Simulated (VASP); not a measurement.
# Hf2Zr5B (P-3m1) in VASP: further runs

Runs on Hf2Zr5B. Level: PBE. Tasks: single point.

Everything below comes from runs of VASP 6.6.1. Logs are shortened: lines on timing, memory, paths and dates and some standing lists are left out, and cuts for length are marked.

## Step 1: The cell of the first run

It takes space group P-3m1 (No. 164, trigonal). Conventional cell: a = 3.311 Å, b = 3.311 Å, c = 18.157 Å, α = 90.00°, β = 90.00°, γ = 120.00°. Zr (site symmetry 3m) has 3 Hf at 3.12 Å and 9 Zr at 3.31 Å and 1 B at 4.07 Å within 4.1 Å. Zr (site symmetry 3m) has 3 B at 2.35 Å within 3.1 Å. Within 4.2 Å of Zr (site symmetry -3m) lie 6 Hf at 3.18 Å and 6 Zr at 3.31 Å. Hf (site symmetry 3m) has 6 Zr at 3.12 to 3.18 Å and 6 Hf at 3.31 Å within 4.1 Å. Within 3.1 Å of B (site symmetry -3m) lie 6 Zr at 2.35 Å.

## Step 2: Single point, PBE

Contents of INCAR:

```
PREC     = Accurate       # precision mode
ENCUT    = 500            # plane-wave cutoff, eV
EDIFF    = 1E-6           # SCF threshold, eV
ISMEAR   = 0              # smearing method
SIGMA    = 0.2            # smearing width, eV
LREAL    = False          # projectors in reciprocal space
LASPH    = True           # aspherical terms in the spheres
NELM     = 120            # most SCF steps
ALGO     = Normal         # electronic algorithm
ISIF     = 2              # what is computed and relaxed
LWAVE    = False          # write WAVECAR
LCHARG   = False          # write CHGCAR
GGA      = PE             # functional
NBANDS   = 52             # bands
GGA_COMPAT= False
```

Contents of KPOINTS:

```
regular mesh
0
Gamma
  6 6 1
```

Contents of POSCAR:

```
Hf2Zr5B
1.0
    3.3105004911      0.0000000000      0.0000000000
   -1.6552502455      2.8669775245      0.0000000000
    0.0000000000      0.0000000000     18.1572892266
Zr Hf B
5 2 1
Direct
    0.0000000000      0.0000000000      0.7760436967
    0.6666666667      0.3333333333      0.9248956261
    0.3333333333      0.6666666667      0.0751043739
    0.0000000000      0.0000000000      0.2239563033
    0.0000000000      0.0000000000      0.5000000000
    0.6666666667      0.3333333333      0.6400287984
    0.3333333333      0.6666666667      0.3599712016
    0.0000000000      0.0000000000      0.0000000000
```

Potentials or basis: VASP PAW PBE potentials, release 64 (Zr_sv, Hf_pv, B).

Launch:

```console
$ cat potpaw_PBE.64/Zr_sv/POTCAR potpaw_PBE.64/Hf_pv/POTCAR potpaw_PBE.64/B/POTCAR > POTCAR
$ mpirun -np 1 vasp_std > vasp.out
```

OUTCAR:

```text
PREC = Accurate
   ENCUT = 500
   EDIFF = 1E-6
   ISMEAR = 0
   LREAL = False
   LASPH = True
   NELM = 120
   ISIF = 2
   GGA = PE

 ion  position               nearest neighbor table
   1  0.000  0.000  0.776-   6 3.12   6 3.12   6 3.12   2 3.31   2 3.31   2 3.31
   2  0.667  0.333  0.925-   8 2.35   8 2.35   8 2.35   1 3.31   1 3.31   1 3.31   3 3.33   3 3.33
                             3 3.33
   3  0.333  0.667  0.075-   8 2.35   8 2.35   8 2.35   4 3.31   4 3.31   4 3.31   2 3.33   2 3.33
                             2 3.33
   4  0.000  0.000  0.224-   7 3.12   7 3.12   7 3.12   3 3.31   3 3.31   3 3.31
   5  0.000  0.000  0.500-   6 3.18   7 3.18   7 3.18   6 3.18   6 3.18   7 3.18
   6  0.667  0.333  0.640-   1 3.12   1 3.12   1 3.12   5 3.18   5 3.18   5 3.18
   7  0.333  0.667  0.360-   4 3.12   4 3.12   4 3.12   5 3.18   5 3.18   5 3.18
   8  0.000  0.000  0.000-   2 2.35   3 2.35   3 2.35   2 2.35   2 2.35   3 2.35

  LATTYP: Found a hexagonal cell.
 ALAT       =     3.3105004911
 C/A-ratio  =     5.4847565422

  Lattice vectors:

 A1 = (   3.3105004911,   0.0000000000,   0.0000000000)
 A2 = (  -1.6552502455,   2.8669775245,   0.0000000000)
 A3 = (   0.0000000000,   0.0000000000,  18.1572892266)

Analysis of symmetry for initial positions (statically):
=====================================================================
 Subroutine PRICEL returns:
 Original cell was already a primitive cell.

 Routine SETGRP: Setting up the symmetry group for a
 hexagonal supercell.

 Subroutine GETGRP returns: Found 12 space group operations
 (whereof 12 operations were pure point group operations)
 out of a pool of 24 trial point group operations.

The static configuration has the point symmetry D_3d.

Analysis of symmetry for dynamics (positions and initial velocities):
=====================================================================
 Subroutine PRICEL returns:
 Original cell was already a primitive cell.

 Routine SETGRP: Setting up the symmetry group for a
 hexagonal supercell.

 Subroutine GETGRP returns: Found 12 space group operations
 (whereof 12 operations were pure point group operations)
 out of a pool of 24 trial point group operations.

The dynamic configuration has the point symmetry D_3d.

 Subroutine INISYM returns: Found 12 space group operations
 (whereof 12 operations are pure point group operations),
 and found     1 'primitive' translations

----------------------------------------------------------------------------------------

                                     Primitive cell

  volume of cell :     172.3332

  direct lattice vectors                    reciprocal lattice vectors
     3.310500491  0.000000000  0.000000000     0.302069129  0.174399693  0.000000000
    -1.655250245  2.866977525  0.000000000     0.000000000  0.348799386  0.000000000
     0.000000000  0.000000000 18.157289227     0.000000000  0.000000000  0.055074300

  length of vectors
     3.310500491  3.310500491 18.157289227     0.348799386  0.348799386  0.055074300

  position of ions in fractional coordinates (direct lattice)
     0.000000000  0.000000000  0.776043697
     0.666666667  0.333333333  0.924895626
     0.333333333  0.666666667  0.075104374
     0.000000000  0.000000000  0.223956303
     0.000000000  0.000000000  0.500000000
     0.666666667  0.333333333  0.640028798
     0.333333333  0.666666667  0.359971202
     0.000000000  0.000000000  0.000000000

  ion indices of the primitive-cell ions
   primitive index   ion index
                 1           1
                 2           2
                 3           3
                 4           4
                 5           5
                 6           6
                 7           7
                 8           8

----------------------------------------------------------------------------------------

 KPOINTS: regular mesh

Automatic generation of k-mesh.
 Grid dimensions read from file:
 generate k-points for:    6    6    1

 Generating k-lattice:

  Cartesian coordinates                     Fractional coordinates (reciprocal lattice)
     0.050344855  0.029066615  0.000000000     0.166666667  0.000000000  0.000000000
     0.000000000  0.058133231  0.000000000     0.000000000  0.166666667  0.000000000
     0.000000000  0.000000000  0.055074300     0.000000000  0.000000000  1.000000000

  Length of vectors
     0.058133231  0.058133231  0.055074300

  Shift w.r.t. Gamma in fractional coordinates (k-lattice)
     0.000000000  0.000000000  0.000000000

 Subroutine IBZKPT returns following result:
 ===========================================

 Found      7 irreducible k-points:

 Following reciprocal coordinates:
            Coordinates               Weight
  0.000000  0.000000  0.000000      1.000000
  0.166667  0.000000  0.000000      6.000000
  0.333333  0.000000  0.000000      6.000000
  0.500000  0.000000  0.000000      3.000000
  0.166667  0.166667  0.000000      6.000000
  0.333333  0.166667  0.000000     12.000000
  0.333333  0.333333  0.000000      2.000000
   k-points           NKPTS =      7   k-points in BZ     NKDIM =      7   number of bands    NBANDS=     52
   number of dos      NEDOS =    301   number of ions     NIONS =      8
   total plane-waves  NPLWV =  80640
   dimension x,y,z NGX =    24 NGY =   24 NGZ =  140
   dimension x,y,z NGXF=    48 NGYF=   48 NGZF=  280
   ions per type =               5   2   1
   NGX,Y,Z   is equivalent  to a cutoff of  12.05, 12.05, 12.82 a.u.
   NGXF,Y,Z  is equivalent  to a cutoff of  24.10, 24.10, 25.64 a.u.
 SYSTEM =  unknown system
   PREC   = accura    normal or accurate (medium, high low for compatibility)
   ISTART =      0    job   : 0-new  1-cont  2-samecut
   ICHARG =      2    charge: 1-file 2-atom 10-const
   ISPIN  =      1    spin polarized calculation?
   LNONCOLLINEAR =      F non collinear calculations
   LSORBIT =      F    spin-orbit coupling
   LASPH  =      T    aspherical Exc in radial PAW
   ENCUT  =  500.0 eV  36.75 Ry    6.06 a.u.   6.04  6.04 33.10*2*pi/ulx,y,z
   NELM   =    120;   NELMIN=  2; NELMDL= -5     # of ELM steps
   EDIFF  = 0.1E-05   stopping-criterion for ELM
   LREAL  =      F    real-space projection
   EDIFFG = 0.1E-04   stopping-criterion for IOM
   NSW    =      0    number of steps for IOM
   IBRION =     -1    ionic relax: 0-MD 1-quasi-New 2-CG
   NFREE  =      0    steps in history (QN), initial steepest desc. (CG)
   ISIF   =      2    stress and relaxation
   ISYM   =      2    0-nonsym 1-usesym 2-fastsym
   POTIM  = 0.5000    time-step for ionic-motion
   TEBEG  =    0.0;   TEEND  =   0.0 temperature during run
   PSTRESS=    0.0 pullay stress
   NELECT =      83.0000    total number of electrons
   NUPDOWN=      -1.0000    fix difference up-down
   EMIN   =  10.00;   EMAX   =-10.00  energy-range for DOS
   EFERMI =   0.00;   METHOD = LEGACY
   ISMEAR =     0;   SIGMA  =   0.20  broadening in eV -4-tet -1-fermi 0-gaus
   EFERMI_NEDOS =   21; number of points for ismear=-14 and -15
   IALGO  =     38    algorithm
   IMIX   =      4    mixing-type and parameters
     AMIX     =   0.40;   BMIX     =  1.00
     AMIX_MAG =   1.60;   BMIX_MAG =  1.00
  volume/ion in A,a.u.               =      21.54       145.37
  Fermi-wavevector in a.u.,A,eV,Ry     =   1.283250  2.424991 22.405123  1.646730
  Thomas-Fermi vector in A             =   2.415514
   LORBIT       =      0    0 simple, 1 ext, 2 COOP (PROOUT), +10 PAW based schemes
   GGA     = PE    functional components
   LHFCALC =     F    Hartree Fock is set to
   AEXX    =    0.0000 exact exchange contribution
   IVDW    =     0    specifies the selected vdW correction
   LEPSILON=     F    determine dielectric tensor
   LRPA    =     F    only Hartree local field effects (RPA)
 non-spin polarized calculation
 Gauss-broadening in eV      SIGMA  =   0.20
  energy-cutoff  :      500.00
  volume of cell :      172.33
 maximum number of plane-waves:      4416
   NGX = 13   NGY = 13   NGZ = 67

 number of electron      82.9999997 magnetization

 Free energy of the ion-electron system (eV)
  ---------------------------------------------------
  ext. energy  EPLUGINS =         0.00000000
  ---------------------------------------------------
  free energy    TOTEN  =       -69.87414292 eV

  energy without entropy =      -69.75447948  energy(sigma->0) =      -69.81431120

 E-fermi :   7.2935     XC(G=0): -11.0477

 val. band max:        7.2493840430   @ k =   0.0000   0.0000   0.0000
 cond. band min:       7.3293167968   @ k =   0.1667   0.0000   0.0000
 fundamental gap:      0.0799327538
 Fermi energy:         7.2934867023

 k-point     1 :       0.0000    0.0000    0.0000
  band No.  band energies     occupation
      1     -41.4583      2.00000
      2     -41.4564      2.00000
      3     -41.4563      2.00000
      4     -40.7519      2.00000
      5     -40.7044      2.00000
      6     -23.4756      2.00000
[... 44 lines left out ...]
     51       8.6073      0.00000
     52       8.7996      0.00000

 k-point     2 :       0.1667    0.0000    0.0000
  band No.  band energies     occupation
      1     -41.4428      2.00000
      2     -41.4408      2.00000
      3     -41.4407      2.00000
      4     -40.7328      2.00000
      5     -40.6907      2.00000
      6     -23.4567      2.00000
[... 44 lines left out ...]
     51       8.8692      0.00000
     52       9.0414      0.00000

 k-point     3 :       0.3333    0.0000    0.0000
  band No.  band energies     occupation
      1     -41.4116      2.00000
      2     -41.4094      2.00000
      3     -41.4093      2.00000
      4     -40.6926      2.00000
      5     -40.6649      2.00000
      6     -23.4945      2.00000
[... 44 lines left out ...]
     51       9.1313      0.00000
     52      10.0581      0.00000

 k-point     4 :       0.5000    0.0000    0.0000
  band No.  band energies     occupation
      1     -41.3960      2.00000
      2     -41.3936      2.00000
      3     -41.3936      2.00000
      4     -40.6701      2.00000
      5     -40.6541      2.00000
      6     -23.5916      2.00000
[... 44 lines left out ...]
     51       9.1499      0.00000
     52      10.9537      0.00000

 k-point     5 :       0.1667    0.1667    0.0000
  band No.  band energies     occupation
      1     -41.4195      2.00000
      2     -41.4172      2.00000
      3     -41.4172      2.00000
      4     -40.7030      2.00000
      5     -40.6710      2.00000
      6     -23.4292      2.00000
[... 44 lines left out ...]
     51       9.0824      0.00000
     52       9.3211      0.00000

 k-point     6 :       0.3333    0.1667    0.0000
  band No.  band energies     occupation
      1     -41.3960      2.00000
      2     -41.3936      2.00000
      3     -41.3936      2.00000
      4     -40.6702      2.00000
      5     -40.6541      2.00000
      6     -23.5413      2.00000
[... 44 lines left out ...]
     51       9.2164      0.00000
     52       9.7137      0.00000

 k-point     7 :       0.3333    0.3333    0.0000
  band No.  band energies     occupation
      1     -41.3881      2.00000
      2     -41.3857      2.00000
      3     -41.3857      2.00000
      4     -40.6538      2.00000
      5     -40.6538      2.00000
      6     -23.4774      2.00000
[... 44 lines left out ...]
     51       9.5841      0.00000
     52       9.5841      0.00000

------------------------ aborting loop because EDIFF is reached ----------------------------------------

  FORCE on cell =-STRESS in cart. coord.  units (eV):
  Direction    XX          YY          ZZ          XY          YZ          ZX
  --------------------------------------------------------------------------------------
  -------------------------------------------------------------------------------------
  Total       -0.0641483     -0.0641483     -0.0880696     -0.0000000     -0.0000000      0.0000000
  in kB       -0.5963852     -0.5963852     -0.8187808     -0.0000000     -0.0000000      0.0000000
  external PRESSURE =      -0.6705171 kB  Pullay stress =       0.0000000 kB

 VOLUME and BASIS-vectors are now :
 -----------------------------------------------------------------------------
  energy-cutoff  :      500.00
  volume of cell :      172.33
      direct lattice vectors                 reciprocal lattice vectors
     3.310500491  0.000000000  0.000000000     0.302069129  0.174399693  0.000000000
    -1.655250245  2.866977525  0.000000000     0.000000000  0.348799386  0.000000000
     0.000000000  0.000000000 18.157289227     0.000000000  0.000000000  0.055074300

 POSITION                                       TOTAL-FORCE (eV/Angst)
 -----------------------------------------------------------------------------------
      0.00000      0.00000     14.09085         0.000000     -0.000000     -0.011357
      1.65525      0.95566     16.79360         0.000000     -0.000000     -0.017764
     -0.00000      1.91132      1.36369         0.000000      0.000000      0.017764
      0.00000      0.00000      4.06644        -0.000000      0.000000      0.011357
      0.00000      0.00000      9.07864        -0.000000      0.000000      0.000000
      1.65525      0.95566     11.62119        -0.000000      0.000000     -0.005505
     -0.00000      1.91132      6.53610        -0.000000     -0.000000      0.005505
      0.00000      0.00000      0.00000        -0.000000      0.000000      0.000000
 -----------------------------------------------------------------------------------
    total drift:                                0.000000     -0.000000      0.000000

  FREE ENERGIE OF THE ION-ELECTRON SYSTEM (eV)
  ---------------------------------------------------
  free  energy   TOTEN  =       -69.8741429181 eV

  energy  without entropy=      -69.7544794750  energy(sigma->0) =      -69.81431120
```

It took 2.1 min on 1 thread of Intel Xeon (Emerald Rapids), shared host; peak memory 0.29 GiB.

What came out:

```yaml
Free_energy: -69.8741 eV
Pressure: -0.1 GPa
Largest_force: 0.018 eV/Å
Band_gap_on_the_k_mesh: zero (an odd number of electrons rules out a gap without spin polarisation)
```

Forces in eV/Å, atoms in the order of the input:
```
Zr   0.000  0.000 -0.011
Zr   0.000  0.000 -0.018
Zr   0.000  0.000  0.018
Zr   0.000  0.000  0.011
Zr   0.000  0.000  0.000
Hf   0.000  0.000 -0.006
Hf   0.000  0.000  0.006
B    0.000  0.000  0.000
```

Caveat: the k points lie up to 0.37 Å⁻¹ apart, too coarse for converged energies and pressures of a metal; spin-orbit coupling is left out, which moves the levels of the heavy elements.

## Step 3: Single point, PBE

This run uses another cell than the first one, of 21.44 Å³/atom.

Contents of INCAR:

```
  PREC = Accurate
  ENCUT = 500
  EDIFF = 1E-6
  ISMEAR = 0
  SIGMA = 0.2
  LREAL = F
  LASPH = T
  NELM = 120
  ALGO = Normal
  ISIF = 2
  LWAVE = F
  LCHARG = F
  GGA = PE
  NBANDS = 52
  GGA_COMPAT = F
```

Contents of KPOINTS:

```
Automatic mesh
0
Gamma
  6 6 1
```

Contents of POSCAR:

```
Hf2Zr5B
1.0
    3.2933969815      0.0000000000      0.0000000000
   -1.6466984908      2.8521654507      0.0000000000
    0.0000000000      0.0000000000     18.2558373794
Zr Hf B
5 2 1
Direct
    0.6666666667      0.3333333333      0.2208775772
    0.3333333333      0.6666666667      0.3593065955
    0.3333333333      0.6666666667      0.7791224228
    0.6666666667      0.3333333333      0.6406934045
    0.0000000000      0.0000000000      0.5000000000
    0.6666666667      0.3333333333      0.9268579579
    0.3333333333      0.6666666667      0.0731420421
    0.0000000000      0.0000000000      0.0000000000
```

Potentials or basis: VASP PAW PBE potentials, release 64 (Zr_sv, Hf_pv, B).

Launch:

```console
$ cat potpaw_PBE.64/Zr_sv/POTCAR potpaw_PBE.64/Hf_pv/POTCAR potpaw_PBE.64/B/POTCAR > POTCAR
$ mpirun -np 1 vasp_std > vasp.out
```

Wall time 2.1 min (1 thread of Intel Xeon 8481C, shared host); peak memory 0.29 GiB.

It converged, with:

```
Free energy            : -69.7353 eV
Pressure               : 0.0 GPa
Largest force          : 0.023 eV/Å
Band gap on the k mesh : zero (an odd number of electrons rules out a gap without spin polarisation)
```

Forces in eV/Å, atoms in the order of the input:
```
Zr   0.000  0.000  0.023
Zr   0.000  0.000 -0.016
Zr   0.000  0.000 -0.023
Zr   0.000  0.000  0.016
Zr   0.000  0.000  0.000
Hf   0.000  0.000 -0.018
Hf   0.000  0.000  0.018
B    0.000  0.000  0.000
```

Levels at points of the mesh, in eV from the Fermi level:
| k point | band 40 | band 41 | band 42 | band 43 | band 44 | band 45 |
| --- | --- | --- | --- | --- | --- | --- |
| (0.00, 0.00, 0.00) | 0.73 | 0.73 | 0.85 | 0.85 | 0.96 | 0.96 |
| (0.50, 0.00, 0.00) | -0.50 | -0.26 | 0.21 | 0.51 | 0.68 | 0.76 |

Caveat: the k points lie up to 0.37 Å⁻¹ apart, too coarse for converged energies and pressures of a metal; spin-orbit coupling is left out, which moves the levels of the heavy elements.

The gap in the log of VASP goes by the Fermi energy; the results here count the filled bands.